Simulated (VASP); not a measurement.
Input of a VASP 6.6.1 run:

File INCAR:

```
SYSTEM = VNO
  ALGO = Normal
  DIPOL = 0.5 0.5 0.499
  EDIFF = 1E-7
  ENCUT = 520
  GGA = PE
  IDIPOL = 3
  ISIF = 2
  ISMEAR = 0
  ISPIN = 2
  LASPH = .TRUE.
  LCHARG = .FALSE.
  LDIPOL = .TRUE.
  LMAXMIX = 4
  LORBIT = 11
  LREAL = .FALSE.
  LWAVE = .FALSE.
  MAGMOM = 2 0 0
  NBANDS = 23
  NELM = 150
  PREC = Accurate
  SIGMA = 0.1
```

Contents of KPOINTS:

```
k-points
0
G
  6 6 1
  0 0 0
```

Contents of POSCAR:

```
VNO
1.0
    3.7052105100      0.0000000000      0.0000000000
   -0.0059090700      3.7080848500      0.0000000000
    0.0000000000      0.0000000000     17.0000000000
V N O
1 1 1
Direct
    0.1560204100      0.1645715600      0.4983545200
    0.1727613500      0.6655725800      0.5756225000
    0.6580144000      0.1731590100      0.4243775000
```

Potentials or basis: VASP PAW PBE potentials, release 64 (V_sv, N, O).

The run is started by

```bash
$ cat potpaw_PBE.64/V_sv/POTCAR potpaw_PBE.64/N/POTCAR potpaw_PBE.64/O/POTCAR > POTCAR
$ mpirun -np 1 vasp_std > vasp.out
```

(1) Estimate the band gap on the k mesh.

(2) Predict the largest force.

(3) What does it give for the net moment?

## Answers

(1) 0.08 eV (least direct gap 0.35 eV).

(2) 4.767 eV/Å.

(3) 0.00 μB per cell.

Caveat: the smearing spreads over this small gap; the moments typed at the start vanished in this run.

Time and hardware: the PBE single point behind this (3 atoms in its input) took 19 min (wall time) on one MPI rank of AMD EPYC 7R13. The host was shared with other jobs.
